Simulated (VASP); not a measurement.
Write the native input for VASP 6.6.1 that does the following.

```yaml
Task: single point
Functional: PBEsol
Potentials_or_basis: VASP PAW PBE potentials, release 64 (In_d, P)
Cutoff: 520 eV
k_mesh: 2 × 2 × 2
Occupations: fermi-dirac, width 0.02 eV
Spin: no spin polarisation
Dipole_correction: no
Further_INCAR_settings: LREAL = Auto; ALGO = Normal; EDIFF = 1e-06; NBANDS = 86
```

The structure of InP lies in POSCAR:

```
InP
1.0
    0.0000000000      5.9076266870      5.9076266870
    5.9076266870      0.0000000000      5.9076266870
    5.9076266870      5.9076266870      0.0000000000
In P
8 8
Direct
    0.0008253738      0.0016018277     -0.0007359978
    0.0034562949     -0.0023045634      0.4982634577
   -0.0019210760      0.5002797497      0.0021634746
   -0.0046374799      0.4989083868      0.4992946671
    0.4969033515      0.0066003663     -0.0034336124
    0.5034253445     -0.0011777995      0.5052543362
    0.4989072865      0.4963160598      0.0048031132
    0.5015459942      0.5001931667      0.4938285126
    0.1240204466      0.1290261793      0.1232360368
    0.1215855432      0.1264248808      0.6294954297
    0.1239087266      0.6259678710      0.1302070257
    0.1268046442      0.6217666915      0.6222567360
    0.6279425219      0.1238818969      0.1215789416
    0.6283481839      0.1247938536      0.6185836874
    0.6274612795      0.6246841914      0.1301011456
    0.6254702939      0.6219082882      0.6266233796
```

The input as run:

INCAR

```
SYSTEM = InP
  PREC = Accurate
  ENCUT = 520
  EDIFF = 1E-6
  ISMEAR = -1
  SIGMA = 0.02
  LREAL = Auto
  LASPH = .TRUE.
  NELM = 60
  ALGO = Normal
  ISIF = 2
  LWAVE = .FALSE.
  LCHARG = .TRUE.
  GGA = PS
  LELF = .TRUE.
  LVHAR = .TRUE.
  NBANDS = 86
```

KPOINTS

```
regular mesh
0
G
  2 2 2
  0 0 0
```

Potentials or basis: VASP PAW PBE potentials, release 64 (In_d, P).

Command:

```sh
$ cat potpaw_PBE.64/In_d/POTCAR potpaw_PBE.64/P/POTCAR > POTCAR
$ mpirun -np 1 vasp_std > vasp.out
```

Results of the run:

```yaml
Pressure: -0.7 GPa
Largest_force: 0.783 eV/Å
Band_gap_on_the_k_mesh: 0.45 eV
```

Caveat: the k points lie up to 0.46 Å⁻¹ apart; semilocal functionals underestimate gaps, and a narrow one can read as zero; the PAW data sets were made with another functional, which shifts forces and pressure a little; spin-orbit coupling is left out, which moves the levels of the heavy elements.

Wall time 5 min on 1 thread of AMD EPYC 9R45 96-Core Processor (Zen 5) (shared host), peak memory 0.6 GiB.
